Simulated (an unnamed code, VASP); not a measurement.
One calculation of Rb, two programs

```
CELL_PARAMETERS angstrom
7.39008 0.00000 0.00000
-3.69504 6.39999 0.00000
0.00000 0.00000 4.41534
ATOMIC_POSITIONS crystal
Rb 0.00000 0.00000 0.00000
Rb 0.33333 0.66667 0.50000
Rb 0.66667 0.33333 0.50000
```

Alike in both runs: task single point; functional PBE; k mesh 5 × 5 × 7; occupations fermi-dirac, width 0.05 eV; no spin polarisation.

|  | VASP | unnamed code |
| --- | --- | --- |
| version | VASP 6.6.1 | unnamed code |
| potentials or method | VASP PAW PBE potentials, release 64 (Rb_sv), cutoff 520 eV | all-electron LAPW, scalar-relativistic |

```tsv
	VASP	unnamed code	unnamed code less VASP
gap on the k mesh at the Fermi level (eV)	none	none	-
pressure (GPa)	1.3	1.3	0.00
```

A gap of «none» marks a metal or a gap that the smearing closes. The unnamed code ran all-electron here, and VASP with PAW potentials.

Cost of the runs:

- unnamed code: 57 s of wall time on 1 thread of an Arm Neoverse V1, started by `dft run input.yaml --threads 1 --pin off --max-ram 3072MiB --backend cpu --events-out ev --progress --plain --runs-dir out`.

Each run was timed once on a host shared with other jobs, which can slow it. A run may also have computed things that aren't shown. The unnamed code was a development build. These times show the scale of the cost.
